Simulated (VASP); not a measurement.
# GaAs: single point with PBE+D3(BJ)

The system is GaAs.

```
Ga As
1.0
     0.00000    2.83816    2.83816
     2.83816    0.00000    2.83816
     2.83816    2.83816    0.00000
Ga As
1 1
Cartesian
  0.0000 0.0000 0.0000
  1.4191 1.4191 1.4191
```

- Program: VASP 6.6.1
- Task: single point
- Functional: PBE
- Dispersion: D3(BJ)
- Potentials or basis: VASP PAW PBE potentials, release 64 (Ga_d, As)
- Cutoff: 500 eV
- k mesh: 12 × 12 × 12
- Occupations: gaussian, width 0.02 eV
- Spin: no spin polarisation
- Dipole correction: no
- Further INCAR settings: ALGO = Normal; EDIFF = 1e-06; NBANDS = 16

```json
{"Pressure": "0.1 GPa", "Band gap on the k mesh": "0.43 eV", "Dispersion energy per atom": "-0.321 eV"}
```

Levels at points of the mesh, in eV from the valence-band top:
```csv
k point,band 6,band 7,band 8,band 9,band 10,band 11,band 12,band 13
"(0.00, 0.00, 0.00)",-12.64,0.00,0.00,0.00,0.43,3.73,3.73,3.73
"(0.50, 0.00, 0.00)",-10.91,-6.57,-1.12,-1.12,0.97,4.63,4.63,7.74
"(0.50, 0.50, 0.00)",-10.19,-6.76,-2.64,-2.64,1.49,1.66,10.07,10.07
```

It took 59 s on 1 thread of Intel Xeon 8481C (shared host), peak memory 0.21 GiB.

Caveat: semilocal functionals underestimate gaps, and a narrow one can read as zero.
